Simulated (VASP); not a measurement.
# BN (Cmcm) in VASP: settings compared

BN is run at these levels: LDA, PBE; tasks: single point.

Everything below comes from runs of VASP 6.6.1. Logs are shortened: lines on timing, memory, paths and dates and some standing lists are left out, and cuts for length are marked.

### Step 1. The cell of the first run

The typed cell holds 36 atoms: a = 7.465 Å, b = 7.465 Å, c = 6.495 Å, α = 90.00°, β = 90.00°, γ = 120.00°.

### Step 2. Single point, LDA

File INCAR:

```
SYSTEM = BN
  PREC = Accurate
  ENCUT = 600
  EDIFF = 1E-6
  ISMEAR = -1
  SIGMA = 0.01
  LREAL = Auto
  LASPH = .TRUE.
  NELM = 120
  ALGO = Normal
  ISIF = 2
  LWAVE = .FALSE.
  LCHARG = .FALSE.
  NBANDS = 96
  GGA_COMPAT = .FALSE.
```

File KPOINTS:

```
Automatic mesh
0
Gamma
  1 1 1
  0.25 0.25 0.25
```

File POSCAR:

```
BN
1.0
    7.4650312809      0.0000000000      0.0000000000
   -3.7325156404      6.4649067293      0.0000000000
    0.0000000000      0.0000000000      6.4954828800
B N
18 18
Direct
    0.1111968464      0.2221364869      0.2500000000
    0.2221364869      0.1111968464      0.7500000000
    0.1111968464      0.5554698202      0.2500000000
    0.2221364869      0.4445301798      0.7500000000
    0.1111968464      0.8888031536      0.2500000000
    0.2221364869      0.7778635131      0.7500000000
    0.4445301798      0.2221364869      0.2500000000
    0.5554698202      0.1111968464      0.7500000000
    0.4445301798      0.5554698202      0.2500000000
    0.5554698202      0.4445301798      0.7500000000
    0.4445301798      0.8888031536      0.2500000000
    0.5554698202      0.7778635131      0.7500000000
    0.7778635131      0.2221364869      0.2500000000
    0.8888031536      0.1111968464      0.7500000000
    0.7778635131      0.5554698202      0.2500000000
    0.8888031536      0.4445301798      0.7500000000
    0.7778635131      0.8888031536      0.2500000000
    0.8888031536      0.7778635131      0.7500000000
    0.1114069253      0.2219264080      0.7500000000
    0.2219264080      0.1114069253      0.2500000000
    0.1114069253      0.5552597413      0.7500000000
    0.2219264080      0.4447402587      0.2500000000
    0.1114069253      0.8885930747      0.7500000000
    0.2219264080      0.7780735920      0.2500000000
    0.4447402587      0.2219264080      0.7500000000
    0.5552597413      0.1114069253      0.2500000000
    0.4447402587      0.5552597413      0.7500000000
    0.5552597413      0.4447402587      0.2500000000
    0.4447402587      0.8885930747      0.7500000000
    0.5552597413      0.7780735920      0.2500000000
    0.7780735920      0.2219264080      0.7500000000
    0.8885930747      0.1114069253      0.2500000000
    0.7780735920      0.5552597413      0.7500000000
    0.8885930747      0.4447402587      0.2500000000
    0.7780735920      0.8885930747      0.7500000000
    0.8885930747      0.7780735920      0.2500000000
```

Potentials or basis: VASP PAW LDA potentials, release 64 (B, N).

Started as:

```
$ cat potpaw_LDA.64/B/POTCAR potpaw_LDA.64/N/POTCAR > POTCAR
$ mpirun -np 1 vasp_std > vasp.out
```

OUTCAR:

```text
SYSTEM = BN
   PREC = Accurate
   ENCUT = 600
   EDIFF = 1E-6
   ISMEAR = -1
   LREAL = Auto
   LASPH = .TRUE.
   NELM = 120
   ISIF = 2

 ion  position               nearest neighbor table
   1  0.111  0.222  0.250-  20 1.43  32 1.44  22 1.44
   2  0.222  0.111  0.750-  19 1.43  23 1.44  25 1.44
   3  0.111  0.555  0.250-  22 1.43  34 1.44  24 1.44
   4  0.222  0.445  0.750-  21 1.43  19 1.44  27 1.44
   5  0.111  0.889  0.250-  24 1.43  20 1.44  36 1.44
   6  0.222  0.778  0.750-  23 1.43  21 1.44  29 1.44
[... 28 lines left out ...]
  35  0.778  0.889  0.750-  18 1.43  14 1.44  12 1.44
  36  0.889  0.778  0.250-  17 1.43   5 1.44  15 1.44

  LATTYP: Found a hexagonal cell.
 ALAT       =     7.4650312809
 C/A-ratio  =     0.8701213211

  Lattice vectors:

 A1 = (   7.4650312809,   0.0000000000,   0.0000000000)
 A2 = (  -3.7325156404,   6.4649067293,   0.0000000000)
 A3 = (   0.0000000000,   0.0000000000,   6.4954828800)

Analysis of symmetry for initial positions (statically):
=====================================================================
 Subroutine PRICEL returns following result:

  LATTYP: Found a hexagonal cell.
 ALAT       =     2.4883437608
 C/A-ratio  =     2.6103639627

  Lattice vectors:

 A1 = (   2.4883437608,   0.0000000000,   0.0000000000)
 A2 = (  -1.2441718800,   2.1549689096,   0.0000000000)
 A3 = (   0.0000000000,   0.0000000000,   6.4954828800)

   9 primitive cells build up your supercell.

 Routine SETGRP: Setting up the symmetry group for a
 hexagonal supercell.

 Subroutine GETGRP returns: Found  8 space group operations
 (whereof  4 operations were pure point group operations)
 out of a pool of 24 trial point group operations.

The static configuration has the point symmetry C_2h.
 The point group associated with its full space group is D_2h.

Analysis of symmetry for dynamics (positions and initial velocities):
=====================================================================
 Subroutine PRICEL returns following result:

  LATTYP: Found a hexagonal cell.
 ALAT       =     2.4883437608
 C/A-ratio  =     2.6103639627

  Lattice vectors:

 A1 = (   2.4883437608,   0.0000000000,   0.0000000000)
 A2 = (  -1.2441718800,   2.1549689096,   0.0000000000)
 A3 = (   0.0000000000,   0.0000000000,   6.4954828800)

   9 primitive cells build up your supercell.

 Routine SETGRP: Setting up the symmetry group for a
 hexagonal supercell.

 Subroutine GETGRP returns: Found  8 space group operations
 (whereof  4 operations were pure point group operations)
 out of a pool of 24 trial point group operations.

The dynamic configuration has the point symmetry C_2h.
 The point group associated with its full space group is D_2h.

 Subroutine INISYM returns: Found  8 space group operations
 (whereof  4 operations are pure point group operations),
 and found     9 'primitive' translations

----------------------------------------------------------------------------------------

                                     Primitive cell

  volume of cell :      34.8308

  direct lattice vectors                    reciprocal lattice vectors
     2.488343761  0.000000000  0.000000000     0.401873735  0.232021909  0.000000000
    -1.244171880  2.154968910  0.000000000     0.000000000  0.464043818  0.000000000
     0.000000000  0.000000000  6.495482880     0.000000000  0.000000000  0.153953142

  length of vectors
     2.488343761  2.488343760  6.495482880     0.464043818  0.464043818  0.153953142

  position of ions in fractional coordinates (direct lattice)
     0.333590539  0.666409461  0.250000000
     0.666409461  0.333590539  0.750000000
     0.334220776  0.665779224  0.750000000
     0.665779224  0.334220776  0.250000000

  ion indices of the primitive-cell ions
   primitive index   ion index
                 1           1
                 2           2
                 3          19
                 4          20

----------------------------------------------------------------------------------------

 KPOINTS: Automatic mesh

Automatic generation of k-mesh.
 Grid dimensions read from file:
 generate k-points for:    1    1    1

 Generating k-lattice:

  Cartesian coordinates                     Fractional coordinates (reciprocal lattice)
     0.133957912  0.077340636  0.000000000     1.000000000  0.000000000  0.000000000
     0.000000000  0.154681273  0.000000000     0.000000000  1.000000000  0.000000000
     0.000000000  0.000000000  0.153953142     0.000000000  0.000000000  1.000000000

  Length of vectors
     0.154681273  0.154681273  0.153953142

  Shift w.r.t. Gamma in fractional coordinates (k-lattice)
     0.250000000  0.250000000  0.250000000

 Subroutine IBZKPT returns following result:
 ===========================================

 Found      2 irreducible k-points:

 Following reciprocal coordinates:
            Coordinates               Weight
  0.250000  0.250000  0.250000      4.000000
 -0.250000  0.500000  0.250000      8.000000
   k-points           NKPTS =      2   k-points in BZ     NKDIM =      2   number of bands    NBANDS=     96
   number of dos      NEDOS =    301   number of ions     NIONS =     36
   total plane-waves  NPLWV = 194400
   dimension x,y,z NGX =    60 NGY =   60 NGZ =   54
   dimension x,y,z NGXF=   120 NGYF=  120 NGZF=  108
   ions per type =              18  18
   NGX,Y,Z   is equivalent  to a cutoff of  13.36, 13.36, 13.82 a.u.
   NGXF,Y,Z  is equivalent  to a cutoff of  26.72, 26.72, 27.64 a.u.
 SYSTEM =  BN
   PREC   = accura    normal or accurate (medium, high low for compatibility)
   ISTART =      0    job   : 0-new  1-cont  2-samecut
   ICHARG =      2    charge: 1-file 2-atom 10-const
   ISPIN  =      1    spin polarized calculation?
   LNONCOLLINEAR =      F non collinear calculations
   LSORBIT =      F    spin-orbit coupling
   LASPH  =      T    aspherical Exc in radial PAW
   ENCUT  =  600.0 eV  44.10 Ry    6.64 a.u.  14.91 14.91 12.97*2*pi/ulx,y,z
   NELM   =    120;   NELMIN=  2; NELMDL= -5     # of ELM steps
   EDIFF  = 0.1E-05   stopping-criterion for ELM
   LREAL  =      T    real-space projection
   EDIFFG = 0.1E-04   stopping-criterion for IOM
   NSW    =      0    number of steps for IOM
   IBRION =     -1    ionic relax: 0-MD 1-quasi-New 2-CG
   NFREE  =      0    steps in history (QN), initial steepest desc. (CG)
   ISIF   =      2    stress and relaxation
   ISYM   =      2    0-nonsym 1-usesym 2-fastsym
   POTIM  = 0.5000    time-step for ionic-motion
   TEBEG  =    0.0;   TEEND  =   0.0 temperature during run
   PSTRESS=    0.0 pullay stress
   NELECT =     144.0000    total number of electrons
   NUPDOWN=      -1.0000    fix difference up-down
   EMIN   =  10.00;   EMAX   =-10.00  energy-range for DOS
   EFERMI =   0.00;   METHOD = LEGACY
   ISMEAR =    -1;   SIGMA  =   0.01  broadening in eV -4-tet -1-fermi 0-gaus
   EFERMI_NEDOS =   21; number of points for ismear=-14 and -15
   IALGO  =     38    algorithm
   IMIX   =      4    mixing-type and parameters
     AMIX     =   0.40;   BMIX     =  1.00
     AMIX_MAG =   1.60;   BMIX_MAG =  1.00
  volume/ion in A,a.u.               =       8.71        58.76
  Fermi-wavevector in a.u.,A,eV,Ry     =   1.263166  2.387038 21.709310  1.595589
  Thomas-Fermi vector in A             =   2.396537
   LORBIT       =      0    0 simple, 1 ext, 2 COOP (PROOUT), +10 PAW based schemes
   GGA     = CA    functional components
   LHFCALC =     F    Hartree Fock is set to
   AEXX    =    0.0000 exact exchange contribution
   IVDW    =     0    specifies the selected vdW correction
   LEPSILON=     F    determine dielectric tensor
   LRPA    =     F    only Hartree local field effects (RPA)
 non-spin polarized calculation
  energy-cutoff  :      600.00
  volume of cell :      313.48
 maximum number of plane-waves:     10470
   NGX = 29   NGY = 29   NGZ = 25

 number of electron     144.0000008 magnetization

 Free energy of the ion-electron system (eV)
  ---------------------------------------------------
  ext. energy  EPLUGINS =         0.00000000
  ---------------------------------------------------
  free energy    TOTEN  =      -347.72837968 eV

  energy without entropy =     -347.72837968  energy(sigma->0) =     -347.72837968

 E-fermi :   2.4730     XC(G=0): -10.6982

 val. band max:        2.1654802021   @ k =   0.2500   0.2500   0.2500
 cond. band min:       6.7829370601   @ k =   0.2500   0.2500   0.2500
 fundamental gap:      4.6174568579
 Fermi energy:         2.4730215042

 k-point     1 :       0.2500    0.2500    0.2500
  band No.  band energies     occupation
      1     -14.8601      2.00000
      2     -14.6120      2.00000
      3     -14.3325      2.00000
      4     -14.3325      2.00000
      5     -14.1011      2.00000
      6     -14.1011      2.00000
[... 76 lines left out ...]
     83       8.9608      0.00000
     84       9.4583      0.00000

 k-point     2 :      -0.2500    0.5000    0.2500
  band No.  band energies     occupation
      1     -14.8611      2.00000
      2     -14.6130      2.00000
      3     -14.3335      2.00000
      4     -14.3309      2.00000
      5     -14.1023      2.00000
      6     -14.0994      2.00000
[... 76 lines left out ...]
     83       8.9931      0.00000
     84       9.4753      0.00000
 [bands above 84 left out]

------------------------ aborting loop because EDIFF is reached ----------------------------------------

  FORCE on cell =-STRESS in cart. coord.  units (eV):
  Direction    XX          YY          ZZ          XY          YZ          ZX
  --------------------------------------------------------------------------------------
  -------------------------------------------------------------------------------------
  Total        2.8808174      1.6290217     -0.6082977     -1.0840869     -0.0000000      0.0000000
  in kB       14.7238363      8.3259175     -3.1090051     -5.5407602     -0.0000000      0.0000000
  external PRESSURE =       6.6469162 kB  Pullay stress =       0.0000000 kB

 VOLUME and BASIS-vectors are now :
 -----------------------------------------------------------------------------
  energy-cutoff  :      600.00
  volume of cell :      313.48
      direct lattice vectors                 reciprocal lattice vectors
     7.465031281  0.000000000  0.000000000     0.133957912  0.077340636  0.000000000
    -3.732515640  6.464906729  0.000000000     0.000000000  0.154681273  0.000000000
     0.000000000  0.000000000  6.495482880     0.000000000  0.000000000  0.153953142

 POSITION                                       TOTAL-FORCE (eV/Angst)
 -----------------------------------------------------------------------------------
      0.00096      1.43609      1.62387        -0.183062      0.105691     -0.000000
      1.24321      0.71888      4.87161         0.183062     -0.105691      0.000000
     -1.24321      3.59106      1.62387        -0.183062      0.105691     -0.000000
     -0.00096      2.87385      4.87161         0.183062     -0.105691      0.000000
     -2.48738      5.74603      1.62387        -0.183062      0.105691     -0.000000
     -1.24513      5.02882      4.87161         0.183062     -0.105691     -0.000000
[... 28 lines left out ...]
      2.49166      5.74467      4.87161        -0.184914      0.106760     -0.000000
      3.72920      5.03017      1.62387         0.184914     -0.106760     -0.000000
 -----------------------------------------------------------------------------------
    total drift:                               -0.000000      0.000000     -0.000000

  FREE ENERGIE OF THE ION-ELECTRON SYSTEM (eV)
  ---------------------------------------------------
  free  energy   TOTEN  =      -347.7283796752 eV

  energy  without entropy=     -347.7283796752  energy(sigma->0) =     -347.72837968
```

Run time: 2.2 min. Hardware: 1 thread of Intel Xeon (Emerald Rapids), shared host; peak memory 0.33 GiB.

What came out:

| Property | Result |
| --- | --- |
| Free energy | -347.7284 eV |
| Pressure | 0.7 GPa |
| Largest force | 0.214 eV/Å |
| Band gap on the k mesh | 4.62 eV |

Forces on the atoms (eV/Å):
```
B   -0.183  0.106  0.000
B    0.183 -0.106  0.000
B   -0.183  0.106  0.000
B    0.183 -0.106  0.000
B   -0.183  0.106  0.000
B    0.183 -0.106  0.000
B   -0.183  0.106  0.000
B    0.183 -0.106  0.000
B   -0.183  0.106  0.000
B    0.183 -0.106  0.000
B   -0.183  0.106  0.000
B    0.183 -0.106  0.000
B   -0.183  0.106  0.000
B    0.183 -0.106  0.000
B   -0.183  0.106  0.000
B    0.183 -0.106  0.000
B   -0.183  0.106  0.000
B    0.183 -0.106  0.000
N   -0.185  0.107  0.000
N    0.185 -0.107  0.000
N   -0.185  0.107  0.000
N    0.185 -0.107  0.000
N   -0.185  0.107  0.000
N    0.185 -0.107  0.000
N   -0.185  0.107  0.000
N    0.185 -0.107  0.000
N   -0.185  0.107  0.000
N    0.185 -0.107  0.000
N   -0.185  0.107  0.000
N    0.185 -0.107  0.000
N   -0.185  0.107  0.000
N    0.185 -0.107  0.000
N   -0.185  0.107  0.000
N    0.185 -0.107  0.000
N   -0.185  0.107  0.000
N    0.185 -0.107  0.000
```

Stress tensor (GPa, compression positive):
```
 1.47 -0.55  0.00
-0.55  0.83  0.00
 0.00  0.00 -0.31
```

Caveat: a shifted mesh leaves out Γ, where band edges can lie. A k mesh can miss the band edges.

### Step 3. Single point, PBE

File INCAR:

```
  ALGO = Normal
  EDIFF = 1E-6
  ENCUT = 600
  GGA = PE
  GGA_COMPAT = False
  ISIF = 2
  ISMEAR = 0
  ISYM = 0
  LASPH = True
  LCHARG = False
  LREAL = False
  LWAVE = False
  NBANDS = 16
  NELM = 120
  PREC = Accurate
  SIGMA = 0.01
```

File KPOINTS:

```
Automatic mesh
0
Gamma
  3 3 1
  0.25 0.25 0.25
```

File POSCAR:

```
BN
1.0
    2.4883437603      0.0000000000      0.0000000000
   -1.2441718801      2.1549689098      0.0000000000
    0.0000000000      0.0000000000      6.4954828800
B N
2 2
Direct
    0.3335905391      0.6664094609      0.2500000000
    0.6664094609      0.3335905391      0.7500000000
    0.3342207761      0.6657792239      0.7500000000
    0.6657792239      0.3342207761      0.2500000000
```

Potentials or basis: VASP PAW PBE potentials, release 64 (B, N).

Started as:

```
$ cat potpaw_PBE.64/B/POTCAR potpaw_PBE.64/N/POTCAR > POTCAR
$ mpirun -np 1 vasp_std > vasp.out
```

It took 32 s on 1 thread of Intel Xeon (Emerald Rapids), shared host; peak memory 0.16 GiB.

The run converged. Its results:

```yaml
Free_energy: -35.1771 eV
Pressure: 8.6 GPa
Largest_force: 0.216 eV/Å
Band_gap_on_the_k_mesh: 4.80 eV
```

Forces on the atoms (eV/Å):
```
B   -0.187  0.108  0.000
B    0.187 -0.108  0.000
N   -0.187  0.108  0.000
N    0.187 -0.108  0.000
```

Stress tensor (GPa, compression positive):
```
11.47 -0.58  0.00
-0.58 10.80  0.00
 0.00  0.00  3.54
```

Levels at points of the mesh, in eV from the valence-band top:
```csv
k point,band 4,band 5,band 6,band 7,band 8,band 9,band 10,band 11,band 12,band 13
"(0.08, 0.08, 0.25)",-3.74,-2.51,-2.48,-1.90,-1.87,7.05,10.00,11.83,11.97,12.16
```

Caveat: the stress differs along the axes, from 4 to 11 GPa; a shifted mesh leaves out Γ, where band edges can lie; this functional lacks dispersion, which binds layers or chains, so the pressure and a relaxed spacing across them are unreliable. A k mesh can miss the band edges.
